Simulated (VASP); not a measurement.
# CdTe in VASP: notebook, part 2 of 2

VASP 6.6.1. The steps go on from the part before.

## 3. Single point, PBE+D3(BJ)

INCAR

```
SYSTEM = CdTe
PREC     = Accurate       ! precision mode
ENCUT    = 400            ! plane-wave cutoff, eV
EDIFF    = 1E-6           ! SCF threshold, eV
ISMEAR   = 0              ! smearing method
SIGMA    = 0.05           ! smearing width, eV
LREAL    = .False.        ! projectors in reciprocal space
LASPH    = .True.         ! aspherical terms in the spheres
NELM     = 120            ! most SCF steps
ALGO     = Normal         ! electronic algorithm
ISIF     = 2              ! what is computed and relaxed
LWAVE    = .False.        ! write WAVECAR
LCHARG   = .False.        ! write CHGCAR
LDIPOL   = .True.       
IDIPOL   = 3            
DIPOL    = 0.5 0.5 0.359
GGA      = PE             ! functional
IVDW     = 12             ! dispersion correction
NBANDS   = 26             ! bands
GGA_COMPAT= .False.      
NELMDL   = -8
```

KPOINTS

```
Automatic mesh
0
Gamma
  6 6 1
  0 0 0
```

POSCAR

```
CdTe
1.0
    4.6795460501      0.0000000000      0.0000000000
   -2.3397730250      4.0526057576      0.0000000000
    0.0000000000      0.0000000000     18.5599064158
Cd Te
2 2
Direct
    0.3333333333      0.6666666667      0.2785932393
    0.0000000000      1.0000000000      0.4689278929
    0.6666666667      0.3333333333      0.2424581191
    0.3333333333      0.6666666667      0.4462217057
```

Potentials or basis: VASP PAW PBE potentials, release 64 (Cd, Te).

The run is started by

```
> cat potpaw_PBE.64/Cd/POTCAR potpaw_PBE.64/Te/POTCAR > POTCAR
> mpirun -np 1 vasp_std > vasp.out
```

Run time: 55 s. Hardware: 1 thread of Intel Xeon 8481C, shared host; peak memory 0.36 GiB.

The run converged. Its results:

| Quantity | Value |
| --- | --- |
| Free energy | -9.6660 eV |
| Largest force | 0.012 eV/Å |
| Band gap on the k mesh | 0.04 eV |
| Dispersion energy per atom | -0.234 eV |

Forces on the atoms (eV/Å):
```
Cd   0.000  0.000  0.007
Cd   0.000  0.000  0.008
Te   0.000  0.000 -0.012
Te   0.000  0.000 -0.003
```

Levels at points of the mesh, in eV from the valence-band top:
| k point | band 15 | band 16 | band 17 | band 18 | band 19 | band 20 | band 21 | band 22 |
| --- | --- | --- | --- | --- | --- | --- | --- | --- |
| (0.00, 0.00, 0.00) | -1.59 | -1.13 | 0.00 | 0.00 | 0.04 | 1.40 | 2.76 | 3.87 |
| (0.50, 0.00, 0.00) | -2.71 | -1.99 | -1.02 | -0.48 | 1.25 | 1.96 | 2.86 | 3.95 |

Caveat: semilocal functionals underestimate gaps, and a narrow one can read as zero; spin-orbit coupling is left out, which moves the levels of the heavy elements.

## 4. Relaxation of the atoms, PBE+D3(BJ) (layers slid over each other)

INCAR

```
PREC     = Accurate       # precision mode
ENCUT    = 450            # plane-wave cutoff, eV
EDIFF    = 1E-7           # SCF threshold, eV
ISMEAR   = 0              # smearing method
SIGMA    = 0.05           # smearing width, eV
LREAL    = False          # projectors in reciprocal space
LASPH    = True           # aspherical terms in the spheres
NELM     = 120            # most SCF steps
ALGO     = Normal         # electronic algorithm
ISIF     = 2              # what is computed and relaxed
LWAVE    = False          # write WAVECAR
LCHARG   = False          # write CHGCAR
LDIPOL   = True         
IDIPOL   = 3            
DIPOL    = 0.5 0.5 0.376
GGA      = PE             # functional
IVDW     = 12             # dispersion correction
IBRION   = 2              # ionic algorithm
NSW      = 40             # ionic steps
EDIFFG   = -0.003         # ionic threshold
GGA_COMPAT= False        
NELMIN   = 4            
NELMDL   = -8
```

KPOINTS

```
Automatic mesh
0
Gamma
  6 6 1
```

POSCAR

```
CdTe
1.0
    4.6795460501      0.0000000000      0.0000000000
   -2.3397730250      4.0526057576      0.0000000000
    0.0000000000      0.0000000000     18.5599064158
Cd Te
2 2
Selective dynamics
Direct
    0.3333333333      0.6666666667      0.2743480522  F F T
    0.3333333333      1.6666666667      0.5087621808  F F T
    0.6666666667      0.3333333333      0.2424581191  F F F
    0.6666666667      1.3333333333      0.4786536471  F F T
```

The run is started by

```
> cat potpaw_PBE.64/Cd/POTCAR potpaw_PBE.64/Te/POTCAR > POTCAR
> mpirun -np 1 vasp_std > vasp.out
```

It took 6.3 min on 1 thread of Oxide Virtual Turin-like, shared host; peak memory 0.37 GiB.

It converged, with:

```
Free energy                : -9.3899 eV
Energy gained by relaxing  : 0.3 meV/atom
Ionic steps                : 16
Band gap on the k mesh     : 0.58 eV
Dispersion energy per atom : -0.204 eV
```

Step by step:
```
step  energy change (eV)  largest force on free atoms (eV/Å)  pressure (GPa)
   1              0.0000                              0.0211           -0.13
   2              0.0000                              0.0205           -0.12
   3             -0.0001                              0.0187           -0.12
   4             -0.0002                              0.0135           -0.13
   5             -0.0004                              0.0197           -0.13
   6             -0.0005                              0.0325           -0.14
   7             -0.0005                              0.0282           -0.14
   8             -0.0006                              0.0256           -0.14
   9             -0.0008                              0.0195           -0.14
  10             -0.0010                              0.0122           -0.13
  11             -0.0010                              0.0166           -0.12
  12             -0.0011                              0.0137           -0.13
  13             -0.0012                              0.0098           -0.13
  14             -0.0013                              0.0066           -0.14
  15             -0.0013                              0.0041           -0.15
  16             -0.0013                              0.0024           -0.15
```

Final structure:
```yaml
crystal:
  lattice:
    - [4.67955, 0.00000, 0.00000]
    - [-2.33977, 4.05261, 0.00000]
    - [0.00000, 0.00000, 18.55991]
  atoms:
    - { symbol: Cd, position: [0.33333, 0.66667, 0.27410] }
    - { symbol: Cd, position: [0.33333, 0.66667, 0.51385] }
    - { symbol: Te, position: [0.66667, 0.33333, 0.24246] }
    - { symbol: Te, position: [0.66667, 0.33333, 0.48322] }
```

Levels at points of the mesh, in eV from the valence-band top:
| k point | band 15 | band 16 | band 17 | band 18 | band 19 | band 20 | band 21 | band 22 |
| --- | --- | --- | --- | --- | --- | --- | --- | --- |
| (0.00, 0.00, 0.00) | -0.74 | -0.74 | 0.00 | 0.00 | 0.58 | 1.35 | 3.33 | 4.62 |
| (0.50, 0.00, 0.00) | -1.81 | -1.25 | -1.06 | -0.23 | 1.75 | 2.16 | 3.01 | 3.78 |

Caveat: the cell differs from its parent crystal (layers slid over each other); semilocal functionals underestimate gaps, and a narrow one can read as zero; spin-orbit coupling is left out, which moves the levels of the heavy elements.

## 5. Relaxation of the atoms, PBE+D3(BJ) (layers slid over each other)

INCAR

```
PREC = Accurate
ENCUT = 450
EDIFF = 1E-7
ISMEAR = 0
SIGMA = 0.05
LREAL = F
LASPH = T
NELM = 120
ALGO = Normal
ISIF = 2
LWAVE = F
LCHARG = F
LDIPOL = T
IDIPOL = 3
DIPOL = 0.5 0.5 0.354
GGA = PE
IVDW = 12
IBRION = 2
NSW = 40
EDIFFG = -0.003
GGA_COMPAT = F
NELMIN = 4
NELMDL = -8
```

KPOINTS is that of step 4.

POSCAR

```
CdTe
1.0
    4.6795460501      0.0000000000      0.0000000000
   -2.3397730250      4.0526057576      0.0000000000
    0.0000000000      0.0000000000     18.5599064158
Cd Te
2 2
Selective dynamics
Direct
    0.3333333333      0.6666666667      0.2754277311  F F T
    0.6666666667      1.3333333333      0.4614737412  F F T
    0.6666666667      0.3333333333      0.2424581191  F F F
    1.0000000000      1.0000000000      0.4382198218  F F T
```

The run is started by

```
> cat potpaw_PBE.64/Cd/POTCAR potpaw_PBE.64/Te/POTCAR > POTCAR
> mpirun -np 1 vasp_std > vasp.out
```

Wall time 4.9 min (1 thread of Oxide Virtual Turin-like, shared host); peak memory 0.37 GiB.

Results (log left out):

```
Free energy                : -9.5771 eV
Energy gained by relaxing  : 0.1 meV/atom
Ionic steps                : 11
Band gap on the k mesh     : 0.97 eV
Dispersion energy per atom : -0.244 eV
```

Step by step:
```tsv
step	energy change (eV)	largest force on free atoms (eV/Å)	pressure (GPa)
1	0.0000	0.0221	0.07
2	0.0000	0.0214	0.07
3	-0.0001	0.0192	0.07
4	-0.0002	0.0148	0.07
5	-0.0003	0.0063	0.06
6	-0.0004	0.0088	0.06
7	-0.0004	0.0089	0.06
8	-0.0004	0.0068	0.07
9	-0.0005	0.0038	0.08
10	-0.0005	0.0056	0.11
11	-0.0005	0.0023	0.09
```

Final structure:
```yaml
crystal:
  lattice:
    - [4.67955, 0.00000, 0.00000]
    - [-2.33977, 4.05261, 0.00000]
    - [0.00000, 0.00000, 18.55991]
  atoms:
    - { symbol: Cd, position: [0.33333, 0.66667, 0.27495] }
    - { symbol: Cd, position: [0.66667, 0.33333, 0.45966] }
    - { symbol: Te, position: [0.66667, 0.33333, 0.24246] }
    - { symbol: Te, position: [0.00000, 0.00000, 0.43569] }
```

Levels at points of the mesh, in eV from the valence-band top:
| k point | band 14 | band 15 | band 16 | band 17 | band 18 | band 19 | band 20 | band 21 | band 22 |
| --- | --- | --- | --- | --- | --- | --- | --- | --- | --- |
| (0.00, 0.00, 0.00) | -0.92 | -0.61 | -0.61 | 0.00 | 0.00 | 0.97 | 1.40 | 3.75 | 4.53 |
| (0.50, 0.00, 0.00) | -3.65 | -1.80 | -1.02 | -0.98 | -0.31 | 1.53 | 2.86 | 3.20 | 4.21 |

Caveat: the cell differs from its parent crystal (layers slid over each other); spin-orbit coupling is left out, which moves the levels of the heavy elements.

## 6. The runs side by side

```tsv
task	cell	cutoff (eV)	atoms held fixed (from 0)	gap on the mesh (eV)	largest force (eV/Å)
single point	a = 4.680, b = 4.680, c = 18.560 Å, angles 90.0, 90.0, 120.0°, 4 atoms, atomic positions A	400	-	0.58	0.01
single point	a = 4.680, b = 4.680, c = 18.560 Å, angles 90.0, 90.0, 120.0°, 4 atoms, atomic positions B	400	-	0.04	0.01
relaxation of the atoms	atoms relaxed from a = 4.680, b = 4.680, c = 18.560 Å, angles 90.0, 90.0, 120.0°, 4 atoms, atomic positions C	450	[2]	0.58	-
relaxation of the atoms	atoms relaxed from a = 4.680, b = 4.680, c = 18.560 Å, angles 90.0, 90.0, 120.0°, 4 atoms, atomic positions D	450	[2]	0.97	-
```

Alike in all rows: level PBE+D3(BJ); potentials or basis VASP PAW PBE potentials, release 64 (Cd, Te); no spin polarisation; k mesh 6 × 6 × 1; smearing gaussian 0.05 eV.

Caveats: spin-orbit coupling is left out, which moves the levels of the heavy elements; semilocal functionals underestimate gaps, and a narrow one can read as zero (at least some runs).

Total energies depend on the potentials used, so only differences within one code and one set of settings carry meaning.
